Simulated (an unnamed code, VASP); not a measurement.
## Two plane-wave programs on Ca2SeO

POSCAR

```
Ca2SeO
1.0
    3.8187946217      0.0000000000      0.0000000000
    0.0000000000      3.8828618421      0.0000000000
    0.0000000000      0.0000000000      5.4944501835
O Ca Se
1 2 1
Direct
    0.0000000000      0.0000000000      0.0000000000
    0.0000000000      0.0000000000      0.5000000000
    0.5000000000      0.5000000000      0.0000000000
    0.5000000000      0.5000000000      0.5000000000
```

INCAR.step1

```
SYSTEM = Ca2SeO
PREC = Accurate ; ENCUT = 520
EDIFF = 1E-5 ; ISMEAR = 0
SIGMA = 0.01 ; LREAL = .FALSE.
LASPH = .TRUE. ; NELM = 100
ALGO = Normal ; ISIF = 2
LWAVE = .TRUE. ; LCHARG = .FALSE.
NBANDS = 24 ; GGA = PE
KPAR = 2
```

Contents of INCAR.step2:

```
SYSTEM = Ca2SeO
PREC = Accurate ; ENCUT = 520
EDIFF = 1E-6 ; ISMEAR = 0
SIGMA = 0.01 ; LREAL = .FALSE.
LASPH = .TRUE. ; NELM = 100
ALGO = Normal ; ISIF = 2
LWAVE = .FALSE. ; LCHARG = .FALSE.
GGA = PE ; LHFCALC = .TRUE.
HFSCREEN = 0.2079 ; PRECFOCK = Normal
NBANDS = 24 ; ISTART = 1
KPAR = 2
```

Contents of KPOINTS:

```
Automatic mesh
0
G
  4 4 4
  0 0 0
```

Input for the unnamed code:

```yaml
crystal:
  lattice:
    - [3.8187946217, 0.0, 0.0]
    - [0.0, 3.8828618421, 0.0]
    - [0.0, 0.0, 5.4944501835]
  atoms:
    - { symbol: O, position: [0.0, 0.0, 0.0] }
    - { symbol: Ca, position: [0.0, 0.0, 0.5] }
    - { symbol: Se, position: [0.5, 0.5, 0.5] }
    - { symbol: Ca, position: [0.5, 0.5, 0.0] }
kpoints:
  mp_grid: { grid: [4, 4, 4] }
  band_path:
    path:
      - [0.0, 0.0, 0.0]
      - [0.0, 0.5, 0.0]
      - [0.5, 0.5, 0.0]
      - [0.0, 0.0, 0.5]
      - [0.0, 0.5, 0.5]
      - [0.5, 0.5, 0.5]
    npoints: 1
hamiltonian:
  xc: hse06
scf:
  occupations: { method: fixed }
  n_extra_bands: 5
output:
  forces: true
  stress: true
  eigenvalues: true
```

Change from the starting cell: uniaxial_x strain -1.7%.

Alike in both runs: task single point; functional HSE06; k mesh 4 × 4 × 4; no spin polarisation.

```csv
,VASP,unnamed code
version,VASP 6.6.1,unnamed code
potentials or method,"VASP PAW PBE potentials, release 64 (O, Ca_sv, Se)","plane waves, PAW"
plane-wave cutoff (eV),520,420
occupations,"gaussian, width 0.01 eV",fixed
valence electrons in the cell,32,42
```

The unnamed code gave:

```
gap on the k mesh at the Fermi level (eV) : 3.15
pressure (GPa)                            : 1.4
```

Question: What did VASP give for the same quantities?

Answer: gap on the k mesh at the Fermi level (eV): 3.15; pressure (GPa): 1.6.

VASP's potentials hold 32 valence electrons a cell and the unnamed code's 42, so a difference there can come from the potentials and not from the codes. The unnamed code's warnings: stress exchange threshold loose, stress scf threshold loose.

Time and hardware:

- unnamed code: 65 s of wall time on 4 threads of an Arm Neoverse N1, started by `dft run input.yaml --threads 4 --pin off --max-ram 3686MiB --backend cpu --events-out ev --progress --plain --runs-dir out`.

Each run was timed once on a shared host, so it is rough. A run may also have computed things that aren't shown. The unnamed code was a development build.
